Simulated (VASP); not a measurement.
# W in VASP: single point with PBE

Aim: the single point of W with PBE.

Everything below comes from runs of VASP 6.6.1. Logs are shortened: lines on timing, memory, paths and dates and some standing lists are left out, and cuts for length are marked.

## (1) The cell of the first run

The cell holds a slab with vacuum, 3 atoms: a = 2.757 Å, b = 2.757 Å, c = 19.502 Å, α = 90.00°, β = 90.00°, γ = 109.47°.

## (2) Single point, PBE

File INCAR:

```
SYSTEM = W
PREC     = Accurate       ! precision mode
ENCUT    = 400            ! plane-wave cutoff, eV
EDIFF    = 1E-6           ! SCF threshold, eV
ISMEAR   = 0              ! smearing method
SIGMA    = 0.1            ! smearing width, eV
LREAL    = .False.        ! projectors in reciprocal space
LASPH    = .True.         ! aspherical terms in the spheres
NELM     = 120            ! most SCF steps
ALGO     = Normal         ! electronic algorithm
ISIF     = 2              ! what is computed and relaxed
LWAVE    = .False.        ! write WAVECAR
LCHARG   = .False.        ! write CHGCAR
LDIPOL   = .True.       
IDIPOL   = 3            
DIPOL    = 0.5 0.5 0.500
GGA      = PE             ! functional
NBANDS   = 28             ! bands
GGA_COMPAT= .False.      
NELMDL   = -8
```

File KPOINTS:

```
Automatic mesh
0
Gamma
  13 13 1
  0 0 0
```

File POSCAR:

```
W
1.0
    2.7570398384      0.0000000000      0.0000000000
   -0.9190132795      2.5993620877      0.0000000000
    0.0000000000      0.0000000000     19.5022272031
W
3
Direct
    0.5000000000      0.5000000000      0.3880430883
    0.0000000000      0.0000000000      0.4999999972
    0.5000000000      0.5000000000      0.6119569145
```

Potentials or basis: VASP PAW PBE potentials, release 64 (W_sv).

Launch:

```sh
cat potpaw_PBE.64/W_sv/POTCAR > POTCAR
mpirun -np 1 vasp_std > vasp.out
```

OUTCAR:

```text
SYSTEM = W
   PREC = Accurate
   ENCUT = 400
   EDIFF = 1E-6
   ISMEAR = 0
   LREAL = .False.
   LASPH = .True.
   NELM = 120
   ISIF = 2
   GGA = PE
   NELMDL = -8

 ion  position               nearest neighbor table
   1  0.500  0.500  0.388-   2 2.70   2 2.70   2 3.14   2 3.14
   2  0.000  0.000  0.500-   1 2.70   1 2.70   3 2.70   3 2.70   1 3.14   1 3.14   3 3.14   3 3.14

   3  0.500  0.500  0.612-   2 2.70   2 2.70   2 3.14   2 3.14

  LATTYP: Found a base centered orthorhombic cell.
 ALAT       =     3.1835553858
 B/A-ratio  =     1.4142135624
 C/A-ratio  =     6.1259267831

  Lattice vectors:

 A1 = (   2.7570398384,   0.0000000000,   0.0000000000)
 A2 = (  -0.9190132795,   2.5993620877,   0.0000000000)
 A3 = (   0.0000000000,   0.0000000000,  19.5022272031)

Analysis of symmetry for initial positions (statically):
=====================================================================
 Subroutine PRICEL returns:
 Original cell was already a primitive cell.

 Routine SETGRP: Setting up the symmetry group for a
 base centered orthorhombic supercell.

 Subroutine GETGRP returns: Found  8 space group operations
 (whereof  8 operations were pure point group operations)
 out of a pool of  8 trial point group operations.

The static configuration has the point symmetry D_2h.

Analysis of symmetry for dynamics (positions and initial velocities):
=====================================================================
 Subroutine PRICEL returns:
 Original cell was already a primitive cell.

 Routine SETGRP: Setting up the symmetry group for a
 base centered orthorhombic supercell.

 Subroutine GETGRP returns: Found  8 space group operations
 (whereof  8 operations were pure point group operations)
 out of a pool of  8 trial point group operations.

The dynamic configuration has the point symmetry D_2h.

 Subroutine INISYM returns: Found  8 space group operations
 (whereof  8 operations are pure point group operations),
 and found     1 'primitive' translations

----------------------------------------------------------------------------------------

                                     Primitive cell

  volume of cell :     139.7636

  direct lattice vectors                    reciprocal lattice vectors
     2.757039838  0.000000000  0.000000000     0.362707853  0.128236591  0.000000000
    -0.919013280  2.599362088  0.000000000     0.000000000  0.384709773  0.000000000
     0.000000000  0.000000000 19.502227203     0.000000000  0.000000000  0.051276195

  length of vectors
     2.757039838  2.757039838 19.502227203     0.384709774  0.384709773  0.051276195

  position of ions in fractional coordinates (direct lattice)
     0.500000000  0.500000000  0.388043088
     0.000000000  0.000000000  0.499999997
     0.500000000  0.500000000  0.611956914

  ion indices of the primitive-cell ions
   primitive index   ion index
                 1           1
                 2           2
                 3           3

----------------------------------------------------------------------------------------

 KPOINTS: Automatic mesh

Automatic generation of k-mesh.
 Grid dimensions read from file:
 generate k-points for:   13   13    1

 Generating k-lattice:

  Cartesian coordinates                     Fractional coordinates (reciprocal lattice)
     0.027900604  0.009864353  0.000000000     0.076923077 -0.000000000  0.000000000
     0.000000000  0.029593059  0.000000000     0.000000000  0.076923077  0.000000000
     0.000000000  0.000000000  0.051276195     0.000000000  0.000000000  1.000000000

  Length of vectors
     0.029593060  0.029593059  0.051276195

  Shift w.r.t. Gamma in fractional coordinates (k-lattice)
     0.000000000  0.000000000  0.000000000

 Subroutine IBZKPT returns following result:
 ===========================================

 Found     49 irreducible k-points:

 Following reciprocal coordinates:
            Coordinates               Weight
  0.000000  0.000000  0.000000      1.000000
  0.076923 -0.000000  0.000000      4.000000
  0.153846  0.000000  0.000000      4.000000
  0.230769  0.000000  0.000000      4.000000
  0.307692  0.000000  0.000000      4.000000
  0.384615  0.000000  0.000000      4.000000
[... 16 lines left out ...]
  0.384615  0.153846  0.000000      4.000000
  0.461538  0.153846  0.000000      4.000000
 [... further k-points ...]
   k-points           NKPTS =     49   k-points in BZ     NKDIM =     49   number of bands    NBANDS=     28
   number of dos      NEDOS =    301   number of ions     NIONS =      3
   total plane-waves  NPLWV =  41472
   dimension x,y,z NGX =    18 NGY =   18 NGZ =  128
   dimension x,y,z NGXF=    36 NGYF=   36 NGZF=  256
   ions per type =               3
   NGX,Y,Z   is equivalent  to a cutoff of  10.85, 10.85, 10.91 a.u.
   NGXF,Y,Z  is equivalent  to a cutoff of  21.71, 21.71, 21.82 a.u.
 SYSTEM =  W
   PREC   = accura    normal or accurate (medium, high low for compatibility)
   ISTART =      0    job   : 0-new  1-cont  2-samecut
   ICHARG =      2    charge: 1-file 2-atom 10-const
   ISPIN  =      1    spin polarized calculation?
   LNONCOLLINEAR =      F non collinear calculations
   LSORBIT =      F    spin-orbit coupling
   LASPH  =      T    aspherical Exc in radial PAW
   ENCUT  =  400.0 eV  29.40 Ry    5.42 a.u.   4.50  4.50 31.80*2*pi/ulx,y,z
   NELM   =    120;   NELMIN=  2; NELMDL= -8     # of ELM steps
   EDIFF  = 0.1E-05   stopping-criterion for ELM
   LREAL  =      F    real-space projection
   EDIFFG = 0.1E-04   stopping-criterion for IOM
   NSW    =      0    number of steps for IOM
   IBRION =     -1    ionic relax: 0-MD 1-quasi-New 2-CG
   NFREE  =      0    steps in history (QN), initial steepest desc. (CG)
   ISIF   =      2    stress and relaxation
   ISYM   =      2    0-nonsym 1-usesym 2-fastsym
   POTIM  = 0.5000    time-step for ionic-motion
   TEBEG  =    0.0;   TEEND  =   0.0 temperature during run
   PSTRESS=    0.0 pullay stress
   NELECT =      42.0000    total number of electrons
   NUPDOWN=      -1.0000    fix difference up-down
   EMIN   =  10.00;   EMAX   =-10.00  energy-range for DOS
   EFERMI =   0.00;   METHOD = LEGACY
   ISMEAR =     0;   SIGMA  =   0.10  broadening in eV -4-tet -1-fermi 0-gaus
   EFERMI_NEDOS =   21; number of points for ismear=-14 and -15
   IALGO  =     38    algorithm
   IMIX   =      4    mixing-type and parameters
     AMIX     =   0.40;   BMIX     =  1.00
     AMIX_MAG =   1.60;   BMIX_MAG =  1.00
  volume/ion in A,a.u.               =      46.59       314.39
  Fermi-wavevector in a.u.,A,eV,Ry     =   1.096545  2.072170 16.359803  1.202412
  Thomas-Fermi vector in A             =   2.232889
   LORBIT       =      0    0 simple, 1 ext, 2 COOP (PROOUT), +10 PAW based schemes
   GGA     = PE    functional components
   LHFCALC =     F    Hartree Fock is set to
   AEXX    =    0.0000 exact exchange contribution
   IVDW    =     0    specifies the selected vdW correction
   LEPSILON=     F    determine dielectric tensor
   LRPA    =     F    only Hartree local field effects (RPA)
 non-spin polarized calculation
 Gauss-broadening in eV      SIGMA  =   0.10
  energy-cutoff  :      400.00
  volume of cell :      139.76
 maximum number of plane-waves:      2593
 NGX is ok and might be reduce to    18

 dipolmoment           0.000000      0.000000      0.000000 electrons x Angstroem

 number of electron      42.0000012 magnetization

 dipolmoment           0.000000      0.000000     -0.000000 electrons x Angstroem

 Free energy of the ion-electron system (eV)
  ---------------------------------------------------
  ext. energy  EPLUGINS =         0.00000000
  ---------------------------------------------------
  free energy    TOTEN  =       -35.87811774 eV

  energy without entropy =      -35.86569351  energy(sigma->0) =      -35.87190562

 E-fermi :   0.7727     XC(G=0):  -5.7357

 val. band max:        0.7422401401   @ k =  -0.4615   0.4615   0.0000
 cond. band min:       0.7894195652   @ k =   0.4615   0.3077   0.0000
 fundamental gap:      0.0471794252
 Fermi energy:         0.7727449088

 k-point     1 :       0.0000    0.0000    0.0000
  band No.  band energies     occupation
      1     -73.3775      2.00000
      2     -73.2027      2.00000
      3     -73.1845      2.00000
      4     -38.0769      2.00000
      5     -37.5821      2.00000
      6     -37.3334      2.00000
[... 20 lines left out ...]
     27       3.0711      0.00000
     28       3.2575      0.00000

 k-point     2 :       0.0769   -0.0000    0.0000
  band No.  band energies     occupation
      1     -73.3730      2.00000
      2     -73.1992      2.00000
      3     -73.1819      2.00000
      4     -38.0611      2.00000
      5     -37.6056      2.00000
      6     -37.3297      2.00000
[... 20 lines left out ...]
     27       3.1624      0.00000
     28       3.3627      0.00000

 k-point     3 :       0.1538    0.0000    0.0000
  band No.  band energies     occupation
      1     -73.3605      2.00000
      2     -73.1895      2.00000
      3     -73.1748      2.00000
      4     -38.0171      2.00000
      5     -37.6799      2.00000
      6     -37.3323      2.00000
[... 20 lines left out ...]
     27       3.0928      0.00000
     28       3.6300      0.00000

 k-point     4 :       0.2308    0.0000    0.0000
  band No.  band energies     occupation
      1     -73.3426      2.00000
      2     -73.1758      2.00000
      3     -73.1650      2.00000
      4     -37.9577      2.00000
      5     -37.8099      2.00000
      6     -37.3640      2.00000
[... 578 lines left out ...]
     27       3.8828      0.00000
     28       4.5008      0.00000

 k-point    23 :       0.3846    0.1538    0.0000
  band No.  band energies     occupation
      1     -73.2917      2.00000
      2     -73.1367      2.00000
      3     -73.1367      2.00000
      4     -38.1098      2.00000
      5     -37.8915      2.00000
      6     -37.6511      2.00000
[... 20 lines left out ...]
     27       4.3386      0.00000
     28       4.9945      0.00000

 k-point    24 :       0.4615    0.1538    0.0000
  band No.  band energies     occupation
      1     -73.2877      2.00000
      2     -73.1316      2.00000
      3     -73.1305      2.00000
      4     -38.1557      2.00000
      5     -37.9232      2.00000
      6     -37.7238      2.00000
[... 20 lines left out ...]
     27       4.7976      0.00000
     28       6.2710      0.00000

 [... further k-points ...]

------------------------ aborting loop because EDIFF is reached ----------------------------------------

 vacuum level on the upper side and lower side of the slab       (xc-potential included)        -0.185        -0.185

  FORCE on cell =-STRESS in cart. coord.  units (eV):
  Direction    XX          YY          ZZ          XY          YZ          ZX
  --------------------------------------------------------------------------------------
  -------------------------------------------------------------------------------------
  Total       -3.2558879     -3.8456718      0.0498476     -0.8340804      0.0000000      0.0000000
  in kB      -37.3238124    -44.0847892      0.5714273     -9.5614651      0.0000000      0.0000000
  external PRESSURE =     -26.9457248 kB  Pullay stress =       0.0000000 kB

 VOLUME and BASIS-vectors are now :
 -----------------------------------------------------------------------------
  energy-cutoff  :      400.00
  volume of cell :      139.76
      direct lattice vectors                 reciprocal lattice vectors
     2.757039838  0.000000000  0.000000000     0.362707853  0.128236591  0.000000000
    -0.919013280  2.599362088  0.000000000     0.000000000  0.384709773  0.000000000
     0.000000000  0.000000000 19.502227203     0.000000000  0.000000000  0.051276195

 POSITION                                       TOTAL-FORCE (eV/Angst)
 -----------------------------------------------------------------------------------
      0.91901      1.29968      7.56770        -0.000000     -0.000000     -0.020391
      0.00000      0.00000      9.75111        -0.000000      0.000000      0.000000
      0.91901      1.29968     11.93452         0.000000      0.000000      0.020391
 -----------------------------------------------------------------------------------
    total drift:                                0.000000     -0.000000      0.000001

  FREE ENERGIE OF THE ION-ELECTRON SYSTEM (eV)
  ---------------------------------------------------
  free  energy   TOTEN  =       -35.8781177413 eV

  energy  without entropy=      -35.8656935085  energy(sigma->0) =      -35.87190562

 vacuum level on the upper side and lower side of the slab         5.482         5.482
```

Run time: 3.5 min. Hardware: 1 thread of Intel Xeon 8481C, shared host; peak memory 0.25 GiB.

What came out:

| Item | Value |
| --- | --- |
| Free energy | -35.8781 eV |
| Largest force | 0.020 eV/Å |
| Band gap on the k mesh | zero (bands 21 and 22 overlap by 1.79 eV) |

Forces on the atoms (eV/Å):
```
W    0.000  0.000 -0.020
W    0.000  0.000  0.000
W    0.000  0.000  0.020
```

Caveat: spin-orbit coupling is left out, which moves the levels of the heavy elements.

The gap in the log of VASP goes by the Fermi energy; the results here count the filled bands.